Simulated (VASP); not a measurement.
# Mg (I4/mmm) in VASP: elastic constants with LDA

Aim: the elastic constants of Mg with LDA.

Program: VASP 6.6.1. These are calculated values, not measurements. Logs are shortened: lines on timing, memory, paths and dates and some standing lists are left out, and cuts for length are marked.

## Step 1: The cell of the first run

Symmetry: I4/mmm, No. 139, tetragonal system. The conventional cell has a = 3.564 Å, b = 3.564 Å, c = 3.408 Å, α = 90.00°, β = 90.00°, γ = 90.00°. Mg (site symmetry 4/mmm) has 14 Mg at 3.04 to 3.56 Å within 4.0 Å.

## Step 2: Elastic constants, LDA

INCAR reads:

```
SYSTEM = Mg
  PREC = Accurate
  ENCUT = 600
  EDIFF = 1E-8
  ISMEAR = -1
  SIGMA = 0.15
  LREAL = .FALSE.
  LASPH = .TRUE.
  NELM = 100
  ALGO = Normal
  ISIF = 3
  LWAVE = .FALSE.
  LCHARG = .TRUE.
  IBRION = 6
  NFREE = 2
  POTIM = 0.015
  NSW = 1
```

KPOINTS reads:

```
Automatic mesh
0
G
  16 16 16
  0 0 0
```

POSCAR reads:

```
Mg
1.0
   -1.7820420158      1.7820420158      1.7039518613
    1.7820420158     -1.7820420158      1.7039518613
    1.7820420158      1.7820420158     -1.7039518613
Mg
1
Direct
    0.0000000000      0.0000000000      0.0000000000
```

Potentials or basis: VASP PAW LDA potentials, release 64 (Mg).

The run is started by

```
> cat potpaw_LDA.64/Mg/POTCAR > POTCAR
> mpirun -np 1 vasp_std > vasp.out
```

OUTCAR:

```text
SYSTEM = Mg
   PREC = Accurate
   ENCUT = 600
   EDIFF = 1E-8
   ISMEAR = -1
   LREAL = .FALSE.
   LASPH = .TRUE.
   NELM = 100
   ISIF = 3
   IBRION = 6
   NFREE = 2
   POTIM = 0.015
   NSW = 1

 ion  position               nearest neighbor table
   1  0.000  0.000  0.000-

  LATTYP: Found a body centered tetragonal cell.
 ALAT       =     3.5640840316
 C/A-ratio  =     0.9561793977

  Lattice vectors:

 A1 = (  -1.7820420158,   1.7820420158,   1.7039518613)
 A2 = (   1.7820420158,  -1.7820420158,   1.7039518613)
 A3 = (   1.7820420158,   1.7820420158,  -1.7039518613)

Analysis of symmetry for initial positions (statically):
=====================================================================
 Subroutine PRICEL returns:
 Original cell was already a primitive cell.

 Routine SETGRP: Setting up the symmetry group for a
 body centered tetragonal supercell.

 Subroutine GETGRP returns: Found 16 space group operations
 (whereof 16 operations were pure point group operations)
 out of a pool of 16 trial point group operations.

The static configuration has the point symmetry D_4h.

Analysis of symmetry for dynamics (positions and initial velocities):
=====================================================================
 Subroutine PRICEL returns:
 Original cell was already a primitive cell.

 Routine SETGRP: Setting up the symmetry group for a
 body centered tetragonal supercell.

 Subroutine GETGRP returns: Found 16 space group operations
 (whereof 16 operations were pure point group operations)
 out of a pool of 16 trial point group operations.

The dynamic configuration has the point symmetry D_4h.

 Subroutine INISYM returns: Found 16 space group operations
 (whereof 16 operations are pure point group operations),
 and found     1 'primitive' translations

----------------------------------------------------------------------------------------

                                     Primitive cell

  volume of cell :      21.6448

  direct lattice vectors                    reciprocal lattice vectors
    -1.782042016  1.782042016  1.703951861     0.000000000  0.280576999  0.293435520
     1.782042016 -1.782042016  1.703951861     0.280576999  0.000000000  0.293435520
     1.782042016  1.782042016 -1.703951861     0.280576999  0.280576999  0.000000000

  length of vectors
     3.042170186  3.042170186  3.042170186     0.405989971  0.405989971  0.396795797

  position of ions in fractional coordinates (direct lattice)
     0.000000000  0.000000000  0.000000000

  ion indices of the primitive-cell ions
   primitive index   ion index
                 1           1

----------------------------------------------------------------------------------------

 KPOINTS: Automatic mesh

Automatic generation of k-mesh.
 Grid dimensions read from file:
 generate k-points for:   16   16   16

 Generating k-lattice:

  Cartesian coordinates                     Fractional coordinates (reciprocal lattice)
     0.000000000  0.017536062  0.018339720     0.062500000  0.000000000  0.000000000
     0.017536062  0.000000000  0.018339720     0.000000000  0.062500000  0.000000000
     0.017536062  0.017536062  0.000000000     0.000000000  0.000000000  0.062500000

  Length of vectors
     0.025374373  0.025374373  0.024799737

  Shift w.r.t. Gamma in fractional coordinates (k-lattice)
     0.000000000  0.000000000  0.000000000

 Subroutine IBZKPT returns following result:
 ===========================================

 Found    349 irreducible k-points:

 Following reciprocal coordinates:
            Coordinates               Weight
  0.000000  0.000000  0.000000      1.000000
  0.062500  0.000000 -0.000000      8.000000
  0.125000  0.000000 -0.000000      8.000000
  0.187500  0.000000  0.000000      8.000000
  0.250000  0.000000 -0.000000      8.000000
  0.312500  0.000000 -0.000000      8.000000
[... 16 lines left out ...]
 -0.125000  0.062500  0.000000     16.000000
 -0.062500  0.062500  0.000000      4.000000
 [... further k-points ...]
   k-points           NKPTS =    349   k-points in BZ     NKDIM =    349   number of bands    NBANDS=      5
   number of dos      NEDOS =    301   number of ions     NIONS =      1
[... 19 lines left out ...]
   NSW    =     49    number of steps for IOM
   IBRION =      6    ionic relax: 0-MD 1-quasi-New 2-CG
   NFREE  =      2    steps in history (QN), initial steepest desc. (CG)
   ISIF   =      3    stress and relaxation
   ISYM   =      2    0-nonsym 1-usesym 2-fastsym
   POTIM  = 0.0150    time-step for ionic-motion
   TEBEG  =    0.0;   TEEND  =   0.0 temperature during run
   PSTRESS=    0.0 pullay stress
   NELECT =       2.0000    total number of electrons
   NUPDOWN=      -1.0000    fix difference up-down
   EMIN   =  10.00;   EMAX   =-10.00  energy-range for DOS
   EFERMI =   0.00;   METHOD = LEGACY
   ISMEAR =    -1;   SIGMA  =   0.15  broadening in eV -4-tet -1-fermi 0-gaus
   EFERMI_NEDOS =   21; number of points for ismear=-14 and -15
   IALGO  =     38    algorithm
   IMIX   =      4    mixing-type and parameters
     AMIX     =   0.40;   BMIX     =  1.00
     AMIX_MAG =   1.60;   BMIX_MAG =  1.00
  volume/ion in A,a.u.               =      21.64       146.07
  Fermi-wavevector in a.u.,A,eV,Ry     =   0.740117  1.398618  7.452908  0.547773
  Thomas-Fermi vector in A             =   1.834443
   LORBIT       =      0    0 simple, 1 ext, 2 COOP (PROOUT), +10 PAW based schemes
   GGA     = CA    functional components
   LHFCALC =     F    Hartree Fock is set to
   AEXX    =    0.0000 exact exchange contribution
   IVDW    =     0    specifies the selected vdW correction
   LEPSILON=     F    determine dielectric tensor
   LRPA    =     F    only Hartree local field effects (RPA)
 finite differences with symmetry
 non-spin polarized calculation
  energy-cutoff  :      600.00
  volume of cell :       21.64
 maximum number of plane-waves:       735
   NGX = 13   NGY = 13   NGZ = 13

--------------------------------------- Ionic step        1  -------------------------------------------

 number of electron       2.0000000 magnetization

 Free energy of the ion-electron system (eV)
  ---------------------------------------------------
  ext. energy  EPLUGINS =         0.00000000
  ---------------------------------------------------
  free energy    TOTEN  =        -1.79659145 eV

  energy without entropy =       -1.76557146  energy(sigma->0) =       -1.78108145

------------------------ aborting loop because EDIFF is reached ----------------------------------------

  FORCE on cell =-STRESS in cart. coord.  units (eV):
  Direction    XX          YY          ZZ          XY          YZ          ZX
  --------------------------------------------------------------------------------------
  -------------------------------------------------------------------------------------
  Total       -0.0447426     -0.0447426     -0.0445050      0.0000000      0.0000000      0.0000000
  in kB       -3.3119082     -3.3119082     -3.2943257      0.0000000      0.0000000      0.0000000
  external PRESSURE =      -3.3060474 kB  Pullay stress =       0.0000000 kB
[... 86 lines left out ...]
  FREE ENERGIE OF THE ION-ELECTRON SYSTEM (eV)
  ---------------------------------------------------
  free  energy   TOTEN  =        -1.7966862904 eV

  energy  without entropy=       -1.7658563585  energy(sigma->0) =       -1.78127132

[... ionic steps 4 to 14 ...]

--------------------------------------- Ionic step       15  -------------------------------------------

 number of electron       2.0000000 magnetization

------------------------ aborting loop because EDIFF is reached ----------------------------------------
[... 65 lines left out ...]
--------------------------------------- Ionic step       17  -------------------------------------------

 number of electron       2.0000000 magnetization

 Free energy of the ion-electron system (eV)
  ---------------------------------------------------
  ext. energy  EPLUGINS =         0.00000000
  ---------------------------------------------------
  free energy    TOTEN  =        -1.79659161 eV

  energy without entropy =       -1.76557161  energy(sigma->0) =       -1.78108161

 E-fermi :   2.8176     XC(G=0):  -8.8748

 val. band max:        2.7982568476   @ k =  -0.3750  -0.4375   0.1875
 cond. band min:       2.8211737257   @ k =  -0.1250   0.5000   0.0625
 fundamental gap:      0.0229168782
 Fermi energy:         2.8176382983

 k-point     1 :       0.0000    0.0000    0.0000
  band No.  band energies     occupation
      1      -4.3913      2.00000
      2      15.5236      0.00000
      3      16.4521      0.00000
      4      16.4521      0.00000
      5      17.7563      0.00000
[... 177 lines left out ...]
 k-point    24 :      -0.0625    0.0625    0.0000
  band No.  band energies     occupation
      1      -4.2986      2.00000
      2      14.4689      0.00000
      3      16.0275      0.00000
      4      16.0492      0.00000
      5      17.0413      0.00000

 [... further k-points ...]

------------------------ aborting loop because EDIFF is reached ----------------------------------------

  FORCE on cell =-STRESS in cart. coord.  units (eV):
  Direction    XX          YY          ZZ          XY          YZ          ZX
  --------------------------------------------------------------------------------------
  -------------------------------------------------------------------------------------
  Total       -0.0447404     -0.0447404     -0.0445048      0.0000000      0.0000000      0.0000000
  in kB       -3.3117483     -3.3117483     -3.2943117      0.0000000      0.0000000      0.0000000
  external PRESSURE =      -3.3059361 kB  Pullay stress =       0.0000000 kB
[... 16 lines left out ...]
  FREE ENERGIE OF THE ION-ELECTRON SYSTEM (eV)
  ---------------------------------------------------
  free  energy   TOTEN  =        -1.7965916110 eV

  energy  without entropy=       -1.7655716126  energy(sigma->0) =       -1.78108161

 INTERNAL STRAIN TENSORS FROM STRAINED CELLS
 ============================================

 INTERNAL STRAIN TENSOR FOR ION    1 for displacements in x,y,z  (eV/Angst):
          X           Y           Z          XY          YZ          ZX
  --------------------------------------------------------------------------------
  x     0.00000    -0.00000    -0.00000    -0.00000    -0.00000     0.00000
  y    -0.00000    -0.00000     0.00000    -0.00000    -0.00000     0.00000
  z     0.00000     0.00000     0.00000    -0.00000    -0.00000    -0.00000

 INTERNAL STRAIN TENSORS FROM DISPLACED ATOMS
 ============================================

 INTERNAL STRAIN TENSOR FOR ION    1 for displacements in x,y,z  (eV/Angst):
          X           Y           Z          XY          YZ          ZX
  --------------------------------------------------------------------------------
  x     0.00000     0.00000     0.00000     0.00000     0.00000     0.00000
  y     0.00000     0.00000     0.00000     0.00000     0.00000     0.00000
  z     0.00000     0.00000     0.00000     0.00000     0.00000     0.00000

 Eigenvectors and eigenvalues of the dynamical matrix
 ----------------------------------------------------

   1 f  =    0.000000 THz     0.000000 2PiTHz    0.000000 cm-1     0.000000 meV
             X         Y         Z           dx          dy          dz
      0.000000  0.000000  0.000000     1.000000    0.000000    0.000000

   2 f  =    0.000000 THz     0.000000 2PiTHz    0.000000 cm-1     0.000000 meV
             X         Y         Z           dx          dy          dz
      0.000000  0.000000  0.000000     0.000000    1.000000    0.000000

   3 f/i=    0.000000 THz     0.000000 2PiTHz    0.000000 cm-1     0.000000 meV
             X         Y         Z           dx          dy          dz
      0.000000  0.000000  0.000000     0.000000    0.000000    1.000000

--------------------------------------------------------------------------------------------------------

 ELASTIC MODULI CONTR FROM IONIC RELAXATION (kBar)
 Direction    XX          YY          ZZ          XY          YZ          ZX
 --------------------------------------------------------------------------------
 XX           0.0000      0.0000      0.0000      0.0000      0.0000      0.0000
 YY           0.0000      0.0000      0.0000      0.0000      0.0000      0.0000
 ZZ           0.0000      0.0000      0.0000      0.0000      0.0000      0.0000
 XY           0.0000      0.0000      0.0000      0.0000      0.0000      0.0000
 YZ           0.0000      0.0000      0.0000      0.0000      0.0000      0.0000
 ZX           0.0000      0.0000      0.0000      0.0000      0.0000      0.0000
 --------------------------------------------------------------------------------

 TOTAL ELASTIC MODULI (kBar)
 Direction    XX          YY          ZZ          XY          YZ          ZX
 --------------------------------------------------------------------------------
 XX         365.5613    383.0754    389.2294     -0.0000      0.0000     -0.0000
 YY         383.0754    365.5613    389.2294      0.0000      0.0000      0.0000
 ZZ         389.2294    389.2294    417.0398      0.0000      0.0000     -0.0000
 XY          -0.0000      0.0000      0.0000    343.1125      0.0000      0.0000
 YZ           0.0000      0.0000      0.0000      0.0000    318.5567      0.0000
 ZX          -0.0000      0.0000     -0.0000      0.0000      0.0000    318.5567
 --------------------------------------------------------------------------------
```

Wall time 6.4 min (1 thread of AMD EPYC 9R14 (Zen 4), shared host); peak memory 0.37 GiB.

Results:

| Item | Value |
| --- | --- |
| Voigt bulk modulus | 39 GPa |

Elastic tensor in Voigt notation (GPa, in the Cartesian axes of the cell as first typed):
```
37 38 39  0  0  0
38 37 39  0  0  0
39 39 42  0  0  0
 0  0  0 32  0  0
 0  0  0  0 32  0
 0  0  0  0  0 34
```

Clamped-ion elastic tensor (GPa):
```
37 38 39  0  0  0
38 37 39  0  0  0
39 39 42  0  0  0
 0  0  0 32  0  0
 0  0  0  0 32  0
 0  0  0  0  0 34
```

Caveat: the elastic tensor has a negative eigenvalue, so either the cell is unstable as it stands or the mesh is too thin.
